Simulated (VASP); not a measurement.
# Ga (P-1) in VASP: further runs

The runs below take Ga through single point, with PBE.

All numbers are computed with VASP 6.6.1; they aren't measurements. Logs are shortened: lines on timing, memory, paths and dates and some standing lists are left out, and cuts for length are marked.

### Step 1. The cell of the first run

The typed cell holds 2 atoms: a = 4.267 Å, b = 4.267 Å, c = 3.391 Å, α = 90.99°, β = 90.99°, γ = 141.58°.

### Step 2. Single point, PBE (atoms moved at random)

Contents of INCAR:

```
PREC = Accurate
ENCUT = 500
EDIFF = 1E-6
ISMEAR = 0
SIGMA = 0.15
LREAL = F
LASPH = T
NELM = 120
ALGO = Normal
ISIF = 2
LWAVE = F
LCHARG = F
GGA = PE
NBANDS = 20
GGA_COMPAT = F
```

Contents of KPOINTS:

```
Automatic mesh
0
Gamma
  12 12 10
```

Contents of POSCAR:

```
Ga
1.0
    1.4039707697     -4.0297821375     -0.0121204658
    1.4039707697      4.0297821375     -0.0121204658
   -0.1484140779      0.0000000000      3.3874657873
Ga
2
Direct
    0.8678148646      0.1365692951      0.2554285514
    0.1321851354      0.8634307049      0.7445714486
```

Potentials or basis: VASP PAW PBE potentials, release 64 (Ga_d).

Started as:

```bash
cat potpaw_PBE.64/Ga_d/POTCAR > POTCAR
mpirun -np 1 vasp_std > vasp.out
```

OUTCAR:

```text
PREC = Accurate
   ENCUT = 500
   EDIFF = 1E-6
   ISMEAR = 0
   LREAL = F
   LASPH = T
   NELM = 120
   ISIF = 2
   GGA = PE

 ion  position               nearest neighbor table
   1  0.868  0.137  0.255-   2 2.73   2 2.77   2 2.81   2 2.87   2 2.91
   2  0.132  0.863  0.745-   1 2.73   1 2.77   1 2.81   1 2.87   1 2.91

  LATTYP: Found a base centered monoclinic cell.
 ALAT       =     2.8080461733
 B/A-ratio  =     2.8701680021
 C/A-ratio  =     1.2074998883
 COS(beta)  =    -0.0523934903

  Lattice vectors:

 A1 = (   1.4039707697,  -4.0297821375,  -0.0121204658)
 A2 = (   1.4039707697,   4.0297821375,  -0.0121204658)
 A3 = (  -0.1484140779,   0.0000000000,   3.3874657873)

Analysis of symmetry for initial positions (statically):
=====================================================================
 Subroutine PRICEL returns:
 Original cell was already a primitive cell.

 Routine SETGRP: Setting up the symmetry group for a
 base centered monoclinic supercell.

 Subroutine GETGRP returns: Found  2 space group operations
 (whereof  2 operations were pure point group operations)
 out of a pool of  4 trial point group operations.

The static configuration has the point symmetry S_2 .

Analysis of symmetry for dynamics (positions and initial velocities):
=====================================================================
 Subroutine PRICEL returns:
 Original cell was already a primitive cell.

 Routine SETGRP: Setting up the symmetry group for a
 base centered monoclinic supercell.

 Subroutine GETGRP returns: Found  2 space group operations
 (whereof  2 operations were pure point group operations)
 out of a pool of  4 trial point group operations.

The dynamic configuration has the point symmetry S_2 .

 Subroutine INISYM returns: Found  2 space group operations
 (whereof  2 operations are pure point group operations),
 and found     1 'primitive' translations

----------------------------------------------------------------------------------------

                                     Primitive cell

  volume of cell :      38.3160

  direct lattice vectors                    reciprocal lattice vectors
     1.403970770 -4.029782137 -0.012120466     0.356267523 -0.124076186  0.015609048
     1.403970770  4.029782137 -0.012120466     0.356267523  0.124076186  0.015609048
    -0.148414078  0.000000000  3.387465787     0.002549474  0.000000000  0.295317633

[... 73 lines left out ...]
 SYSTEM =  unknown system
   PREC   = accura    normal or accurate (medium, high low for compatibility)
   ISTART =      0    job   : 0-new  1-cont  2-samecut
   ICHARG =      2    charge: 1-file 2-atom 10-const
   ISPIN  =      1    spin polarized calculation?
   LNONCOLLINEAR =      F non collinear calculations
   LSORBIT =      F    spin-orbit coupling
   LASPH  =      T    aspherical Exc in radial PAW
   ENCUT  =  500.0 eV  36.75 Ry    6.06 a.u.   7.78  7.78  6.18*2*pi/ulx,y,z
   NELM   =    120;   NELMIN=  2; NELMDL= -5     # of ELM steps
   EDIFF  = 0.1E-05   stopping-criterion for ELM
   LREAL  =      F    real-space projection
   EDIFFG = 0.1E-04   stopping-criterion for IOM
   NSW    =      0    number of steps for IOM
   IBRION =     -1    ionic relax: 0-MD 1-quasi-New 2-CG
   NFREE  =      0    steps in history (QN), initial steepest desc. (CG)
   ISIF   =      2    stress and relaxation
   ISYM   =      2    0-nonsym 1-usesym 2-fastsym
   POTIM  = 0.5000    time-step for ionic-motion
   TEBEG  =    0.0;   TEEND  =   0.0 temperature during run
   PSTRESS=    0.0 pullay stress
   NELECT =      26.0000    total number of electrons
   NUPDOWN=      -1.0000    fix difference up-down
   EMIN   =  10.00;   EMAX   =-10.00  energy-range for DOS
   EFERMI =   0.00;   METHOD = LEGACY
   ISMEAR =     0;   SIGMA  =   0.15  broadening in eV -4-tet -1-fermi 0-gaus
   EFERMI_NEDOS =   21; number of points for ismear=-14 and -15
   IALGO  =     38    algorithm
   IMIX   =      4    mixing-type and parameters
     AMIX     =   0.40;   BMIX     =  1.00
     AMIX_MAG =   1.60;   BMIX_MAG =  1.00
  volume/ion in A,a.u.               =      19.16       129.28
  Fermi-wavevector in a.u.,A,eV,Ry     =   1.438597  2.718554 28.158097  2.069562
  Thomas-Fermi vector in A             =   2.557546
   LORBIT       =      0    0 simple, 1 ext, 2 COOP (PROOUT), +10 PAW based schemes
   GGA     = PE    functional components
   LHFCALC =     F    Hartree Fock is set to
   AEXX    =    0.0000 exact exchange contribution
   IVDW    =     0    specifies the selected vdW correction
   LEPSILON=     F    determine dielectric tensor
   LRPA    =     F    only Hartree local field effects (RPA)
 non-spin polarized calculation
 Gauss-broadening in eV      SIGMA  =   0.15
  energy-cutoff  :      500.00
  volume of cell :       38.32
 maximum number of plane-waves:       988
   NGX = 15   NGY = 15   NGZ = 13

 number of electron      26.0000003 magnetization

 Free energy of the ion-electron system (eV)
  ---------------------------------------------------
  ext. energy  EPLUGINS =         0.00000000
  ---------------------------------------------------
  free energy    TOTEN  =        -5.78539424 eV

  energy without entropy =       -5.77688825  energy(sigma->0) =       -5.78114125

 E-fermi :   5.3673     XC(G=0): -10.8921

 val. band max:        5.3532925242   @ k =  -0.0833   0.5000   0.3000
 cond. band min:       5.3681201334   @ k =   0.4167   0.2500  -0.4000
 fundamental gap:      0.0148276092
 Fermi energy:         5.3673023557

 k-point     1 :       0.0000    0.0000    0.0000
  band No.  band energies     occupation
      1      -9.7578      2.00000
      2      -9.7509      2.00000
      3      -9.6996      2.00000
      4      -9.6961      2.00000
      5      -9.4640      2.00000
      6      -9.4495      2.00000
[... 541 lines left out ...]
     19      15.3222      0.00000
     20      16.6744      0.00000

 [... further k-points ...]
[... 5 lines left out ...]
  --------------------------------------------------------------------------------------
  -------------------------------------------------------------------------------------
  Total       -0.0425172      0.0997994      0.0221665      0.0201664      0.0037016     -0.0895344
  in kB       -1.7778480      4.1730931      0.9268898      0.8432550      0.1547839     -3.7438653
  external PRESSURE =       1.1073783 kB  Pullay stress =       0.0000000 kB

 VOLUME and BASIS-vectors are now :
 -----------------------------------------------------------------------------
  energy-cutoff  :      500.00
  volume of cell :       38.32
      direct lattice vectors                 reciprocal lattice vectors
     1.403970770 -4.029782137 -0.012120466     0.356267523 -0.124076186  0.015609048
     1.403970770  4.029782137 -0.012120466     0.356267523  0.124076186  0.015609048
    -0.148414078  0.000000000  3.387465787     0.002549474  0.000000000  0.295317633

 POSITION                                       TOTAL-FORCE (eV/Angst)
 -----------------------------------------------------------------------------------
      1.37222     -2.94676      0.85308        -0.007533     -0.011686     -0.056264
      1.28731      2.94676      2.51014         0.007533      0.011686      0.056264
 -----------------------------------------------------------------------------------
    total drift:                                0.000000      0.000000     -0.000000

  FREE ENERGIE OF THE ION-ELECTRON SYSTEM (eV)
  ---------------------------------------------------
  free  energy   TOTEN  =        -5.7853942403 eV

  energy  without entropy=       -5.7768882532  energy(sigma->0) =       -5.78114125
```

OSZICAR:

```text
N       E                     dE             d eps       ncg     rms          rms(c)
DAV:   1     0.130964853322E+03    0.13096E+03   -0.12984E+04 30464   0.239E+03
DAV:   2     0.561780898836E+01   -0.12535E+03   -0.12230E+03 29792   0.380E+02
DAV:   3    -0.566027438357E+01   -0.11278E+02   -0.11219E+02 32756   0.935E+01
DAV:   4    -0.583125961105E+01   -0.17099E+00   -0.17089E+00 33112   0.128E+01
DAV:   5    -0.583413825235E+01   -0.28786E-02   -0.28785E-02 33180   0.163E+00    0.135E+00
DAV:   6    -0.579355303068E+01    0.40585E-01   -0.83601E-02 39132   0.470E+00    0.701E-01
DAV:   7    -0.578616387566E+01    0.73892E-02   -0.16802E-02 40832   0.176E+00    0.196E-01
DAV:   8    -0.578537553028E+01    0.78835E-03   -0.20918E-03 31212   0.634E-01    0.192E-02
DAV:   9    -0.578539372519E+01   -0.18195E-04   -0.93744E-05 32848   0.970E-02    0.683E-03
DAV:  10    -0.578539424028E+01   -0.51508E-06   -0.57065E-06 31492   0.274E-02
   1 F= -.57853942E+01 E0= -.57811412E+01  d E =-.850599E-02
```

Run time: 7 min. Hardware: 1 thread of Oxide Virtual Turin-like, shared host; peak memory 0.47 GiB.

What came out:

```yaml
Free_energy: -5.7854 eV
Pressure: 0.1 GPa
Largest_force: 0.058 eV/Å
Band_gap_on_the_k_mesh: zero (bands 13 and 14 overlap by 7.77 eV)
```

Forces in eV/Å, atoms in the order of the input:
```
Ga  -0.008 -0.012 -0.056
Ga   0.008  0.012  0.056
```

Stress tensor (GPa, compression positive):
```
-0.18  0.08 -0.37
 0.08  0.42  0.02
-0.37  0.02  0.09
```

Caveat: the cell differs from its parent crystal (atoms moved at random).

### Step 3. Single point, PBE

Contents of INCAR:

```
PREC     = Accurate       # precision mode
ENCUT    = 500            # plane-wave cutoff, eV
EDIFF    = 1E-6           # SCF threshold, eV
ISMEAR   = 0              # smearing method
SIGMA    = 0.15           # smearing width, eV
LREAL    = F              # projectors in reciprocal space
LASPH    = T              # aspherical terms in the spheres
NELM     = 120            # most SCF steps
ALGO     = Normal         # electronic algorithm
ISIF     = 2              # what is computed and relaxed
LWAVE    = F              # write WAVECAR
LCHARG   = F              # write CHGCAR
GGA      = PE             # functional
NBANDS   = 20             # bands
GGA_COMPAT= F
```

Contents of KPOINTS:

```
regular mesh
0
Gamma
  12 12 10
```

Contents of POSCAR:

```
Ga
1.0
    1.4066892437     -4.0278508669     -0.0424987499
    1.4079979779      4.0283047288     -0.0418007649
   -0.2212347487      0.0002692659      3.3862844632
Ga
2
Direct
    0.8658819191      0.1344400534      0.2500150215
    0.1341180809      0.8655599466      0.7499849785
```

Potentials or basis: VASP PAW PBE potentials, release 64 (Ga_d).

Started as:

```bash
cat potpaw_PBE.64/Ga_d/POTCAR > POTCAR
mpirun -np 1 vasp_std > vasp.out
```

Run time: 10 min. Hardware: 1 thread of Oxide Virtual Turin-like, shared host; peak memory 0.47 GiB.

The run converged. Its results:

| Quantity | Value |
| --- | --- |
| Free energy | -5.7889 eV |
| Pressure | 0.0 GPa |
| Band gap on the k mesh | zero (bands 13 and 14 overlap by 7.85 eV) |

Levels at points of the mesh, in eV from the Fermi level:
| k point | band 11 | band 12 | band 13 | band 14 | band 15 | band 16 |
| --- | --- | --- | --- | --- | --- | --- |
| (0.00, 0.00, 0.00) | -11.00 | -1.83 | -1.51 | 1.50 | 5.28 | 9.20 |
| (0.50, 0.00, 0.00) | -5.98 | -4.97 | -1.25 | 0.10 | 4.96 | 7.02 |
| (0.00, 0.50, 0.00) | -5.99 | -4.97 | -1.25 | 0.10 | 4.96 | 7.01 |
| (0.50, 0.50, 0.00) | -9.01 | -8.22 | 3.68 | 4.61 | 5.61 | 5.88 |
| (0.00, 0.00, 0.50) | -7.66 | -7.66 | 1.75 | 1.76 | 2.64 | 2.65 |
| (0.50, 0.00, 0.50) | -3.25 | -3.07 | -1.46 | -1.29 | 1.40 | 2.76 |
| (0.00, 0.50, 0.50) | -3.25 | -3.07 | -1.46 | -1.29 | 1.40 | 2.77 |
| (0.50, 0.50, 0.50) | -5.97 | -5.97 | -4.17 | -4.17 | 9.91 | 9.91 |
